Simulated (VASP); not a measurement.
# Ga2SeS (P-1) in VASP: further runs

Ga2SeS is run at these levels: LDA; tasks: single point.

All numbers are computed with VASP 6.6.1; they aren't measurements. Logs are shortened: lines on timing, memory, paths and dates and some standing lists are left out, and cuts for length are marked.

**1. The cell of the first run**

The typed cell holds 8 atoms: a = 3.625 Å, b = 3.625 Å, c = 15.484 Å, α = 90.00°, β = 90.00°, γ = 120.00°.

**2. Single point, LDA**

Input file INCAR:

```
SYSTEM = Ga2SeS
PREC = Accurate ; ENCUT = 500
EDIFF = 1E-6 ; ISMEAR = 0
SIGMA = 0.05 ; LREAL = .False.
LASPH = .True. ; NELM = 120
ALGO = Normal ; ISIF = 2
LWAVE = .False. ; LCHARG = .False.
GGA = CA ; NBANDS = 48
GGA_COMPAT = .False.
```

Input file KPOINTS:

```
Automatic mesh
0
Gamma
  9 9 2
  0 0 0
```

Input file POSCAR:

```
Ga2SeS
1.0
    3.6247067120      0.0000000000      0.0000000000
   -1.8123533560      3.1390880939      0.0000000000
    0.0000000000      0.0000000000     15.4838738876
Ga Se S
4 2 2
Direct
    0.1678026994      0.6666666667      0.3201595637
    0.8321973006      0.3333333333      0.6798404363
    0.8236820973      0.3333333333      0.8352664845
    0.1763179027      0.6666666667      0.1647335155
    0.5023708049      0.3333333333      0.3978463794
    0.4976291951      0.6666666667      0.6021536206
    0.4883662538      0.6666666667      0.9021282674
    0.5116337462      0.3333333333      0.0978717326
```

Potentials or basis: VASP PAW LDA potentials, release 64 (Ga_d, Se, S).

Started as:

```
$ cat potpaw_LDA.64/Ga_d/POTCAR potpaw_LDA.64/Se/POTCAR potpaw_LDA.64/S/POTCAR > POTCAR
$ mpirun -np 1 vasp_std > vasp.out
```

OUTCAR:

```text
SYSTEM = Ga2SeS
   PREC = Accurate
   ENCUT = 500
   EDIFF = 1E-6
   ISMEAR = 0
   LREAL = .False.
   LASPH = .True.
   NELM = 120
   ISIF = 2
   GGA = CA

 ion  position               nearest neighbor table
   1  0.168  0.667  0.320-   4 2.41   5 2.41   5 2.41   5 2.42
   2  0.832  0.333  0.680-   3 2.41   6 2.41   6 2.41   6 2.42
   3  0.824  0.333  0.835-   7 2.33   7 2.33   7 2.34   2 2.41
   4  0.176  0.667  0.165-   8 2.33   8 2.33   8 2.34   1 2.41
   5  0.502  0.333  0.398-   1 2.41   1 2.41   1 2.42
   6  0.498  0.667  0.602-   2 2.41   2 2.41   2 2.42
   7  0.488  0.667  0.902-   3 2.33   3 2.33   3 2.34
   8  0.512  0.333  0.098-   4 2.33   4 2.33   4 2.34

  LATTYP: Found a hexagonal cell.
 ALAT       =     3.6247067120
 C/A-ratio  =     4.2717591016

  Lattice vectors:

 A1 = (   3.6247067120,   0.0000000000,   0.0000000000)
 A2 = (  -1.8123533560,   3.1390880939,   0.0000000000)
 A3 = (   0.0000000000,   0.0000000000,  15.4838738876)

Analysis of symmetry for initial positions (statically):
=====================================================================
 Subroutine PRICEL returns:
 Original cell was already a primitive cell.

 Routine SETGRP: Setting up the symmetry group for a
 hexagonal supercell.

 Subroutine GETGRP returns: Found  2 space group operations
 (whereof  2 operations were pure point group operations)
 out of a pool of 24 trial point group operations.

The static configuration has the point symmetry S_2 .

Analysis of symmetry for dynamics (positions and initial velocities):
=====================================================================
 Subroutine PRICEL returns:
 Original cell was already a primitive cell.

 Routine SETGRP: Setting up the symmetry group for a
 hexagonal supercell.

 Subroutine GETGRP returns: Found  2 space group operations
 (whereof  2 operations were pure point group operations)
 out of a pool of 24 trial point group operations.

The dynamic configuration has the point symmetry S_2 .

 Subroutine INISYM returns: Found  2 space group operations
 (whereof  2 operations are pure point group operations),
 and found     1 'primitive' translations

----------------------------------------------------------------------------------------

                                     Primitive cell

  volume of cell :     176.1798

  direct lattice vectors                    reciprocal lattice vectors
     3.624706712  0.000000000  0.000000000     0.275884390  0.159281927  0.000000000
    -1.812353356  3.139088094  0.000000000     0.000000000  0.318563854  0.000000000
     0.000000000  0.000000000 15.483873888     0.000000000  0.000000000  0.064583321

  length of vectors
     3.624706712  3.624706712 15.483873888     0.318563854  0.318563854  0.064583321

  position of ions in fractional coordinates (direct lattice)
     0.167802699  0.666666667  0.320159564
     0.832197301  0.333333333  0.679840436
     0.823682097  0.333333333  0.835266484
     0.176317903  0.666666667  0.164733515
     0.502370805  0.333333333  0.397846379
     0.497629195  0.666666667  0.602153621
     0.488366254  0.666666667  0.902128267
     0.511633746  0.333333333  0.097871733

  ion indices of the primitive-cell ions
   primitive index   ion index
                 1           1
                 2           2
                 3           3
                 4           4
                 5           5
                 6           6
                 7           7
                 8           8

----------------------------------------------------------------------------------------

 KPOINTS: Automatic mesh

Automatic generation of k-mesh.
 Grid dimensions read from file:
 generate k-points for:    9    9    2

 Generating k-lattice:

  Cartesian coordinates                     Fractional coordinates (reciprocal lattice)
     0.030653821  0.017697992  0.000000000     0.111111111 -0.000000000  0.000000000
     0.000000000  0.035395984  0.000000000     0.000000000  0.111111111  0.000000000
     0.000000000  0.000000000  0.032291661     0.000000000  0.000000000  0.500000000

  Length of vectors
     0.035395984  0.035395984  0.032291661

  Shift w.r.t. Gamma in fractional coordinates (k-lattice)
     0.000000000  0.000000000  0.000000000

 Subroutine IBZKPT returns following result:
 ===========================================

 Found     82 irreducible k-points:

 Following reciprocal coordinates:
            Coordinates               Weight
  0.000000  0.000000  0.000000      1.000000
  0.111111 -0.000000  0.000000      2.000000
  0.000000  0.111111  0.000000      2.000000
 -0.111111  0.111111  0.000000      2.000000
  0.222222 -0.000000  0.000000      2.000000
  0.000000  0.222222  0.000000      2.000000
[... 16 lines left out ...]
  0.333333  0.111111  0.000000      2.000000
 -0.111111  0.444444  0.000000      2.000000
 [... further k-points ...]
   k-points           NKPTS =     82   k-points in BZ     NKDIM =     82   number of bands    NBANDS=     48
   number of dos      NEDOS =    301   number of ions     NIONS =      8
   total plane-waves  NPLWV =  94080
   dimension x,y,z NGX =    28 NGY =   28 NGZ =  120
   dimension x,y,z NGXF=    56 NGYF=   56 NGZF=  240
   ions per type =               4   2   2
   NGX,Y,Z   is equivalent  to a cutoff of  12.84, 12.84, 12.88 a.u.
   NGXF,Y,Z  is equivalent  to a cutoff of  25.68, 25.68, 25.77 a.u.
 SYSTEM =  Ga2SeS
   PREC   = accura    normal or accurate (medium, high low for compatibility)
   ISTART =      0    job   : 0-new  1-cont  2-samecut
   ICHARG =      2    charge: 1-file 2-atom 10-const
   ISPIN  =      1    spin polarized calculation?
   LNONCOLLINEAR =      F non collinear calculations
   LSORBIT =      F    spin-orbit coupling
   LASPH  =      T    aspherical Exc in radial PAW
   ENCUT  =  500.0 eV  36.75 Ry    6.06 a.u.   6.61  6.61 28.23*2*pi/ulx,y,z
   NELM   =    120;   NELMIN=  2; NELMDL= -5     # of ELM steps
   EDIFF  = 0.1E-05   stopping-criterion for ELM
   LREAL  =      F    real-space projection
   EDIFFG = 0.1E-04   stopping-criterion for IOM
   NSW    =      0    number of steps for IOM
   IBRION =     -1    ionic relax: 0-MD 1-quasi-New 2-CG
   NFREE  =      0    steps in history (QN), initial steepest desc. (CG)
   ISIF   =      2    stress and relaxation
   ISYM   =      2    0-nonsym 1-usesym 2-fastsym
   POTIM  = 0.5000    time-step for ionic-motion
   TEBEG  =    0.0;   TEEND  =   0.0 temperature during run
   PSTRESS=    0.0 pullay stress
   NELECT =      76.0000    total number of electrons
   NUPDOWN=      -1.0000    fix difference up-down
   EMIN   =  10.00;   EMAX   =-10.00  energy-range for DOS
   EFERMI =   0.00;   METHOD = LEGACY
   ISMEAR =     0;   SIGMA  =   0.05  broadening in eV -4-tet -1-fermi 0-gaus
   EFERMI_NEDOS =   21; number of points for ismear=-14 and -15
   IALGO  =     38    algorithm
   IMIX   =      4    mixing-type and parameters
     AMIX     =   0.40;   BMIX     =  1.00
     AMIX_MAG =   1.60;   BMIX_MAG =  1.00
  volume/ion in A,a.u.               =      22.02       148.61
  Fermi-wavevector in a.u.,A,eV,Ry     =   1.236974  2.337543 20.818350  1.530106
  Thomas-Fermi vector in A             =   2.371561
   LORBIT       =      0    0 simple, 1 ext, 2 COOP (PROOUT), +10 PAW based schemes
   GGA     = CA    functional components
   LHFCALC =     F    Hartree Fock is set to
   AEXX    =    0.0000 exact exchange contribution
   IVDW    =     0    specifies the selected vdW correction
   LEPSILON=     F    determine dielectric tensor
   LRPA    =     F    only Hartree local field effects (RPA)
 non-spin polarized calculation
 Gauss-broadening in eV      SIGMA  =   0.05
  energy-cutoff  :      500.00
  volume of cell :      176.18
 maximum number of plane-waves:      4532
   NGX = 13   NGY = 13   NGZ = 57

 number of electron      75.9999998 magnetization

 Free energy of the ion-electron system (eV)
  ---------------------------------------------------
  ext. energy  EPLUGINS =         0.00000000
  ---------------------------------------------------
  free energy    TOTEN  =       -36.69335557 eV

  energy without entropy =      -36.69335557  energy(sigma->0) =      -36.69335557

 E-fermi :   4.3559     XC(G=0):  -9.9466

 val. band max:        4.0805254616   @ k =   0.0000   0.0000   0.0000
 cond. band min:       5.1638505347   @ k =  -0.4444   0.4444   0.5000
 fundamental gap:      1.0833250732
 Fermi energy:         4.3558714351

 k-point     1 :       0.0000    0.0000    0.0000
  band No.  band energies     occupation
      1     -11.3617      2.00000
      2     -11.3576      2.00000
      3     -11.2468      2.00000
      4     -11.2467      2.00000
      5     -11.2444      2.00000
      6     -11.2443      2.00000
[... 40 lines left out ...]
     47       9.5056      0.00000
     48       9.5376      0.00000

 k-point     2 :       0.1111   -0.0000    0.0000
  band No.  band energies     occupation
      1     -11.3756      2.00000
      2     -11.3677      2.00000
      3     -11.2741      2.00000
      4     -11.2699      2.00000
      5     -11.2390      2.00000
      6     -11.2389      2.00000
[... 40 lines left out ...]
     47       9.0229      0.00000
     48       9.2954      0.00000

 k-point     3 :       0.0000    0.1111    0.0000
  band No.  band energies     occupation
      1     -11.3748      2.00000
      2     -11.3676      2.00000
      3     -11.2721      2.00000
      4     -11.2682      2.00000
      5     -11.2411      2.00000
      6     -11.2410      2.00000
[... 40 lines left out ...]
     47       9.0888      0.00000
     48       9.1991      0.00000

 k-point     4 :      -0.1111    0.1111    0.0000
  band No.  band energies     occupation
      1     -11.3751      2.00000
      2     -11.3675      2.00000
      3     -11.2724      2.00000
      4     -11.2686      2.00000
      5     -11.2403      2.00000
      6     -11.2403      2.00000
[... 958 lines left out ...]
     47       8.8508      0.00000
     48       9.1515      0.00000

 k-point    23 :       0.3333    0.1111    0.0000
  band No.  band energies     occupation
      1     -11.4980      2.00000
      2     -11.4810      2.00000
      3     -11.3133      2.00000
      4     -11.2963      2.00000
      5     -11.2887      2.00000
      6     -11.2873      2.00000
[... 40 lines left out ...]
     47       8.6118      0.00000
     48       8.8240      0.00000

 k-point    24 :      -0.1111    0.4444    0.0000
  band No.  band energies     occupation
      1     -11.4928      2.00000
      2     -11.4819      2.00000
      3     -11.3088      2.00000
      4     -11.2967      2.00000
      5     -11.2886      2.00000
      6     -11.2874      2.00000
[... 40 lines left out ...]
     47       8.5742      0.00000
     48       9.0167      0.00000

 [... further k-points ...]
[... 5 lines left out ...]
  --------------------------------------------------------------------------------------
  -------------------------------------------------------------------------------------
  Total        0.1433440      0.3163642      1.2390102     -0.1086066     -0.0005640      0.2361653
  in kB        1.3035690      2.8770140     11.2675490     -0.9876678     -0.0051290      2.1476858
  external PRESSURE =       5.1493773 kB  Pullay stress =       0.0000000 kB

 VOLUME and BASIS-vectors are now :
 -----------------------------------------------------------------------------
  energy-cutoff  :      500.00
  volume of cell :      176.18
      direct lattice vectors                 reciprocal lattice vectors
     3.624706712  0.000000000  0.000000000     0.275884390  0.159281927  0.000000000
    -1.812353356  3.139088094  0.000000000     0.000000000  0.318563854  0.000000000
     0.000000000  0.000000000 15.483873888     0.000000000  0.000000000  0.064583321

 POSITION                                       TOTAL-FORCE (eV/Angst)
 -----------------------------------------------------------------------------------
     -0.60000      2.09273      4.95731         0.054381      0.002157     -0.061939
      2.41235      1.04636     10.52656        -0.054381     -0.002157      0.061939
      2.38149      1.04636     12.93316        -0.048449     -0.006106     -0.037985
     -0.56913      2.09273      2.55071         0.048449      0.006106      0.037985
      1.21683      1.04636      6.16020         0.030772     -0.090712     -0.064488
      0.59552      2.09273      9.32367        -0.030772      0.090712      0.064488
      0.56195      2.09273     13.96844         0.012273      0.105984     -0.085084
      1.25040      1.04636      1.51543        -0.012273     -0.105984      0.085084
 -----------------------------------------------------------------------------------
    total drift:                                0.000000     -0.000000      0.000000

  FREE ENERGIE OF THE ION-ELECTRON SYSTEM (eV)
  ---------------------------------------------------
  free  energy   TOTEN  =       -36.6933555747 eV

  energy  without entropy=      -36.6933555747  energy(sigma->0) =      -36.69335557
```

It took 11 min on 1 thread of Intel Xeon 6975P-C, shared host; peak memory 0.61 GiB.

What came out:

* Free energy: -36.6934 eV
* Pressure: 0.5 GPa
* Largest force: 0.136 eV/Å
* Band gap on the k mesh: 1.08 eV, indirect (least direct gap 1.11 eV)

Forces on the atoms (eV/Å):
```
Ga   0.054  0.002 -0.062
Ga  -0.054 -0.002  0.062
Ga  -0.048 -0.006 -0.038
Ga   0.048  0.006  0.038
Se   0.031 -0.091 -0.064
Se  -0.031  0.091  0.064
S    0.012  0.106 -0.085
S   -0.012 -0.106  0.085
```

Stress tensor (GPa, compression positive):
```
 0.13 -0.10  0.21
-0.10  0.29  0.00
 0.21  0.00  1.13
```

Levels at points of the mesh, in eV from the valence-band top:
| k point | band 36 | band 37 | band 38 | band 39 | band 40 | band 41 |
| --- | --- | --- | --- | --- | --- | --- |
| (0.00, 0.00, 0.00) | -0.99 | -0.98 | 0.00 | 1.11 | 1.85 | 2.45 |
| (0.00, 0.00, 0.50) | -0.99 | -0.91 | -0.89 | 1.55 | 1.67 | 2.44 |

**3. Single point, LDA**

Input file INCAR:

```
SYSTEM = Ga2SeS
PREC = Accurate
ENCUT = 500
EDIFF = 1E-6
ISMEAR = 0
SIGMA = 0.05
LREAL = .FALSE.
LASPH = .TRUE.
NELM = 120
ALGO = Normal
ISIF = 2
LWAVE = .FALSE.
LCHARG = .FALSE.
GGA = CA
NBANDS = 48
GGA_COMPAT = .FALSE.
```

Input file KPOINTS:

```
Automatic mesh
0
G
  9 9 2
  0 0 0
```

Input file POSCAR:

```
Ga2SeS
1.0
    3.6247067120      0.0000000000      0.0000000000
   -1.8123533560      3.1390880939      0.0000000000
    0.0000000000      0.0000000000     15.4838738876
Ga Se S
4 2 2
Direct
    0.2505680163      0.6666666667      0.3201595637
    0.7494319837      0.3333333333      0.6798404363
    0.7451743820      0.3333333333      0.8352664845
    0.2548256180      0.6666666667      0.1647335155
    0.5845187358      0.3333333333      0.3978463794
    0.4154812642      0.6666666667      0.6021536206
    0.4108497935      0.6666666667      0.9021282674
    0.5891502065      0.3333333333      0.0978717326
```

Potentials or basis: VASP PAW LDA potentials, release 64 (Ga_d, Se, S).

Started as:

```
$ cat potpaw_LDA.64/Ga_d/POTCAR potpaw_LDA.64/Se/POTCAR potpaw_LDA.64/S/POTCAR > POTCAR
$ mpirun -np 1 vasp_std > vasp.out
```

It took 7.2 min on 1 thread of AMD EPYC 9R45 (Zen 5), shared host; peak memory 0.57 GiB.

Results (log left out):

| Property | Result |
| --- | --- |
| Free energy | -36.7649 eV |
| Pressure | 0.3 GPa |
| Largest force | 0.050 eV/Å |
| Band gap on the k mesh | 1.16 eV, indirect (least direct gap 1.19 eV) |

Forces in eV/Å, atoms in the order of the input:
```
Ga   0.031  0.000 -0.039
Ga  -0.031  0.000  0.039
Ga  -0.029 -0.002 -0.013
Ga   0.029  0.002  0.013
Se   0.032 -0.028  0.013
Se  -0.032  0.028 -0.013
S   -0.009  0.033 -0.011
S    0.009 -0.033  0.011
```

Stress tensor (GPa, compression positive):
```
 0.17 -0.13  0.10
-0.13  0.20  0.00
 0.10  0.00  0.47
```

Levels at points of the mesh, in eV from the valence-band top:
| k point | band 36 | band 37 | band 38 | band 39 | band 40 | band 41 |
| --- | --- | --- | --- | --- | --- | --- |
| (0.00, 0.00, 0.00) | -0.96 | -0.87 | 0.00 | 1.19 | 1.89 | 2.62 |
| (0.00, 0.00, 0.50) | -0.93 | -0.89 | -0.84 | 1.62 | 1.78 | 2.51 |

A k mesh can miss the band edges. A hybrid or GW would open this gap; LDA tends to underestimate it.
